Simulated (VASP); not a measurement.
# CaO (Lime) (Fm-3m) in VASP: single point with LDA

Aim: the single point of CaO (Lime) with LDA.

All numbers are computed with VASP 6.6.1; they aren't measurements. Logs are shortened: lines on timing, memory, paths and dates and some standing lists are left out, and cuts for length are marked.

### Step 1. The cell of the first run

Symmetry: Fm-3m, No. 225, cubic system. The conventional cell has a = 4.813 Å, b = 4.813 Å, c = 4.813 Å, α = 90.00°, β = 90.00°, γ = 90.00°. Within 3.2 Å of Ca (site symmetry m-3m) lie 6 O at 2.41 Å. O (site symmetry m-3m) has 6 Ca at 2.41 Å within 3.2 Å.

### Step 2. Single point, LDA

Contents of INCAR:

```
  PREC = Accurate
  ENCUT = 600
  EDIFF = 1E-6
  ISMEAR = 0
  SIGMA = 0.01
  LREAL = F
  LASPH = T
  NELM = 120
  ALGO = Normal
  ISIF = 2
  LWAVE = F
  LCHARG = F
  NBANDS = 15
  GGA_COMPAT = F
```

Contents of KPOINTS:

```
regular mesh
0
Gamma
  4 4 4
```

Contents of POSCAR:

```
CaO
1.0
    0.0000000000      2.4065000000      2.4065000000
    2.4065000000      0.0000000000      2.4065000000
    2.4065000000      2.4065000000      0.0000000000
Ca O
1 1
Direct
    0.0000000000      0.0000000000      0.0000000000
    0.5000000000      0.5000000000      0.5000000000
```

Potentials or basis: VASP PAW LDA potentials, release 64 (Ca_sv, O).

Started as:

```
> cat potpaw_LDA.64/Ca_sv/POTCAR potpaw_LDA.64/O/POTCAR > POTCAR
> mpirun -np 1 vasp_std > vasp.out
```

OUTCAR:

```text
PREC = Accurate
   ENCUT = 600
   EDIFF = 1E-6
   ISMEAR = 0
   LREAL = F
   LASPH = T
   NELM = 120
   ISIF = 2

 ion  position               nearest neighbor table
   1  0.000  0.000  0.000-   2 2.41   2 2.41   2 2.41   2 2.41   2 2.41   2 2.41
   2  0.500  0.500  0.500-   1 2.41   1 2.41   1 2.41   1 2.41   1 2.41   1 2.41

  LATTYP: Found a face centered cubic cell.
 ALAT       =     4.8130000000

  Lattice vectors:

 A1 = (   0.0000000000,   2.4065000000,   2.4065000000)
 A2 = (   2.4065000000,   0.0000000000,   2.4065000000)
 A3 = (   2.4065000000,   2.4065000000,   0.0000000000)

Analysis of symmetry for initial positions (statically):
=====================================================================
 Subroutine PRICEL returns:
 Original cell was already a primitive cell.

 Routine SETGRP: Setting up the symmetry group for a
 face centered cubic supercell.

 Subroutine GETGRP returns: Found 48 space group operations
 (whereof 48 operations were pure point group operations)
 out of a pool of 48 trial point group operations.

The static configuration has the point symmetry O_h .

Analysis of symmetry for dynamics (positions and initial velocities):
=====================================================================
 Subroutine PRICEL returns:
 Original cell was already a primitive cell.

 Routine SETGRP: Setting up the symmetry group for a
 face centered cubic supercell.

 Subroutine GETGRP returns: Found 48 space group operations
 (whereof 48 operations were pure point group operations)
 out of a pool of 48 trial point group operations.

The dynamic configuration has the point symmetry O_h .

 Subroutine INISYM returns: Found 48 space group operations
 (whereof 48 operations are pure point group operations),
 and found     1 'primitive' translations

----------------------------------------------------------------------------------------

                                     Primitive cell

  volume of cell :      27.8732

  direct lattice vectors                    reciprocal lattice vectors
     0.000000000  2.406500000  2.406500000    -0.207770621  0.207770621  0.207770621
     2.406500000  0.000000000  2.406500000     0.207770621 -0.207770621  0.207770621
     2.406500000  2.406500000  0.000000000     0.207770621  0.207770621 -0.207770621

  length of vectors
     3.403304938  3.403304938  3.403304938     0.359869272  0.359869272  0.359869272

  position of ions in fractional coordinates (direct lattice)
     0.000000000  0.000000000  0.000000000
     0.500000000  0.500000000  0.500000000

  ion indices of the primitive-cell ions
[... 69 lines left out ...]
   NELECT =      16.0000    total number of electrons
   NUPDOWN=      -1.0000    fix difference up-down
   EMIN   =  10.00;   EMAX   =-10.00  energy-range for DOS
   EFERMI =   0.00;   METHOD = LEGACY
   ISMEAR =     0;   SIGMA  =   0.01  broadening in eV -4-tet -1-fermi 0-gaus
   EFERMI_NEDOS =   21; number of points for ismear=-14 and -15
   IALGO  =     38    algorithm
   IMIX   =      4    mixing-type and parameters
     AMIX     =   0.40;   BMIX     =  1.00
     AMIX_MAG =   1.60;   BMIX_MAG =  1.00
  volume/ion in A,a.u.               =      13.94        94.05
  Fermi-wavevector in a.u.,A,eV,Ry     =   1.360564  2.571093 25.186211  1.851134
  Thomas-Fermi vector in A             =   2.487215
   LORBIT       =      0    0 simple, 1 ext, 2 COOP (PROOUT), +10 PAW based schemes
   GGA     = CA    functional components
   LHFCALC =     F    Hartree Fock is set to
   AEXX    =    0.0000 exact exchange contribution
   IVDW    =     0    specifies the selected vdW correction
   LEPSILON=     F    determine dielectric tensor
   LRPA    =     F    only Hartree local field effects (RPA)
 non-spin polarized calculation
 Gauss-broadening in eV      SIGMA  =   0.01
  energy-cutoff  :      600.00
  volume of cell :       27.87
 maximum number of plane-waves:       950
   NGX = 13   NGY = 13   NGZ = 13

 number of electron      15.9999997 magnetization

 Free energy of the ion-electron system (eV)
  ---------------------------------------------------
  ext. energy  EPLUGINS =         0.00000000
  ---------------------------------------------------
  free energy    TOTEN  =       -14.18567124 eV

  energy without entropy =      -14.18567124  energy(sigma->0) =      -14.18567124

 E-fermi :   2.0767     XC(G=0): -11.0083

 val. band max:        1.9964567424   @ k =   0.0000   0.0000   0.0000
 cond. band min:       5.4502020875   @ k =   0.5000   0.5000   0.0000
 fundamental gap:      3.4537453451
 Fermi energy:         2.0767163609

 k-point     1 :       0.0000    0.0000    0.0000
  band No.  band energies     occupation
      1     -35.0894      2.00000
      2     -16.1402      2.00000
      3     -16.1402      2.00000
      4     -16.1402      2.00000
      5     -13.2039      2.00000
      6       1.9965      2.00000
      7       1.9965      2.00000
      8       1.9965      2.00000
      9       6.5213      0.00000
     10       8.0879      0.00000
     11       8.0879      0.00000
     12       8.0879      0.00000
     13       9.6408      0.00000
     14       9.6408      0.00000
[... 113 lines left out ...]
      2     -16.5795      2.00000
      3     -16.5781      2.00000
      4     -16.5781      2.00000
      5     -12.5511      2.00000
      6       0.6850      2.00000
      7       0.9194      2.00000
      8       0.9194      2.00000
      9       8.1722      0.00000
     10       8.1722      0.00000
     11      10.3335      0.00000
     12      11.5040      0.00000
     13      11.9333      0.00000
     14      15.5252      0.00000
     15      15.9621      0.00000

------------------------ aborting loop because EDIFF is reached ----------------------------------------

  FORCE on cell =-STRESS in cart. coord.  units (eV):
  Direction    XX          YY          ZZ          XY          YZ          ZX
  --------------------------------------------------------------------------------------
  -------------------------------------------------------------------------------------
  Total       -1.1635028     -1.1635028     -1.1635028      0.0000000      0.0000000     -0.0000000
  in kB      -66.8791012    -66.8791012    -66.8791012      0.0000000      0.0000000     -0.0000000
  external PRESSURE =     -66.8791012 kB  Pullay stress =       0.0000000 kB

 VOLUME and BASIS-vectors are now :
 -----------------------------------------------------------------------------
  energy-cutoff  :      600.00
  volume of cell :       27.87
      direct lattice vectors                 reciprocal lattice vectors
     0.000000000  2.406500000  2.406500000    -0.207770621  0.207770621  0.207770621
     2.406500000  0.000000000  2.406500000     0.207770621 -0.207770621  0.207770621
     2.406500000  2.406500000  0.000000000     0.207770621  0.207770621 -0.207770621

 POSITION                                       TOTAL-FORCE (eV/Angst)
 -----------------------------------------------------------------------------------
      0.00000      0.00000      0.00000        -0.000000     -0.000000     -0.000000
      2.40650      2.40650      2.40650         0.000000      0.000000      0.000000
 -----------------------------------------------------------------------------------
    total drift:                                0.000000      0.000000      0.000000

  FREE ENERGIE OF THE ION-ELECTRON SYSTEM (eV)
  ---------------------------------------------------
  free  energy   TOTEN  =       -14.1856712392 eV

  energy  without entropy=      -14.1856712392  energy(sigma->0) =      -14.18567124
```

stdout:

```text
POSCAR found type information on POSCAR CaO
 POSCAR found :  2 types and       2 ions
 scaLAPACK will be used
 LDA part: xc-table for (Slater(with rela. corr.)+CA(PZ))
 , standard interpolation
 POSCAR, INCAR and KPOINTS ok, starting setup
 FFT: planning ... GRIDC
 FFT: planning ... GRID_SOFT
 FFT: planning ... GRID
 WAVECAR not read
 entering main loop
```

Run time: 9.7 s. Hardware: 1 thread of Intel Xeon 8259CL, shared host; peak memory 0.14 GiB.

Results:

```yaml
Free_energy: -14.1857 eV
Pressure: -6.7 GPa
Band_gap_on_the_k_mesh: 3.45 eV, indirect (least direct gap 3.83 eV)
```

Caveat: the k points lie up to 0.57 Å⁻¹ apart. A k mesh can miss the band edges.
